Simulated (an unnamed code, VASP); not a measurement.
# GaBiP4: VASP beside the unnamed code

INCAR

```
ALGO     = Normal         # electronic algorithm
EDIFF    = 1E-7           # SCF threshold, eV
EDIFFG   = -0.01          # ionic threshold
ENCUT    = 600            # plane-wave cutoff, eV
GGA      = PE             # functional
IBRION   = 2              # ionic algorithm
ISIF     = 3              # what is computed and relaxed
ISMEAR   = 0              # smearing method
LASPH    = True           # aspherical terms in the spheres
LCHARG   = False          # write CHGCAR
LREAL    = False          # projectors in reciprocal space
LWAVE    = False          # write WAVECAR
NELM     = 80             # most SCF steps
NSW      = 100            # ionic steps
PREC     = Accurate       # precision mode
SIGMA    = 0.1            # smearing width, eV
```

File KPOINTS:

```
k-points
0
Gamma
  8 8 8
```

POSCAR

```
GaBiP4
1.0
    0.0000000000      3.7970472889      3.7970472889
    3.7970472889      0.0000000000      3.7970472889
    3.7970472889      3.7970472889      0.0000000000
Ga Bi P
1 1 4
Direct
    0.2500000000      0.2500000000      0.2500000000
    0.0000000000      0.0000000000      0.0000000000
    0.6257700000      0.1226900000      0.6257700000
    0.6257700000      0.6257700000      0.1226900000
    0.6257700000      0.6257700000      0.6257700000
    0.1226900000      0.6257700000      0.6257700000
```

Input for the unnamed code:

```yaml
crystal:
  lattice:
    - [0.0, 3.7970472889, 3.7970472889]
    - [3.7970472889, 0.0, 3.7970472889]
    - [3.7970472889, 3.7970472889, 0.0]
  atoms:
    - { symbol: Ga, position: [0.25, 0.25, 0.25] }
    - { symbol: Bi, position: [0.0, 0.0, 0.0] }
    - { symbol: P, position: [0.62577, 0.12269, 0.62577] }
    - { symbol: P, position: [0.62577, 0.62577, 0.12269] }
    - { symbol: P, position: [0.62577, 0.62577, 0.62577] }
    - { symbol: P, position: [0.12269, 0.62577, 0.62577] }
basis:
  ecutwfc: 420
kpoints:
  mp_grid: { grid: [8, 8, 8] }
hamiltonian:
  xc: pbe
scf:
  occupations: { method: gaussian, width: 0.1 }
output:
  forces: true
  stress: true
  eigenvalues: true
relax:
  adjacent_minimum: "off"
  f_tol: 0.01
  max_steps: 80
  cell: { stress_tol: 0.05 }
```

Alike in both runs: task relaxation of cell and atoms; functional PBE; k mesh 8 × 8 × 8; occupations gaussian, width 0.1 eV; no spin polarisation.

```csv
,VASP,unnamed code
version,VASP 6.6.1,unnamed code
potentials or method,"VASP PAW PBE potentials, release 64 (Ga_d, Bi_d, P)","scalar-relativistic, plane waves, PAW"
plane-wave cutoff (eV),600,420
valence electrons in the cell,48,48
```

```tsv
	VASP	unnamed code	unnamed code less VASP
gap on the k mesh at the Fermi level, each at its own relaxed structure (eV)	none	none	-
relaxed volume (Å³/atom)	21.77	21.66	-0.101
relaxed length of the cell vector where the two differ most in proportion (Å)	5.695	5.686	-0.0088
```

A gap of «none» marks a metal or a gap that the smearing closes.

Neither program's run includes spin-orbit coupling. Noted on VASP's run: the volume moved by over 15 %.

Cost of the runs:

|  | VASP | unnamed code |
| --- | --- | --- |
| wall time | not given | 128 s |
| run on | 1 core | 1 thread |
| processor | Intel Xeon 8259CL | Arm Neoverse V2 |
| launch command | `mpirun -np 1 vasp_std > vasp.out` | `dft run input.yaml --threads 1 --pin off --max-ram 2560MiB --backend cpu --events-out ev --progress --plain --runs-dir out` |

Each run was timed once on a shared host, so it is rough. The unnamed code's time covers its whole relaxation, of 14 steps. The unnamed code was a development build. These times show the scale of the cost.
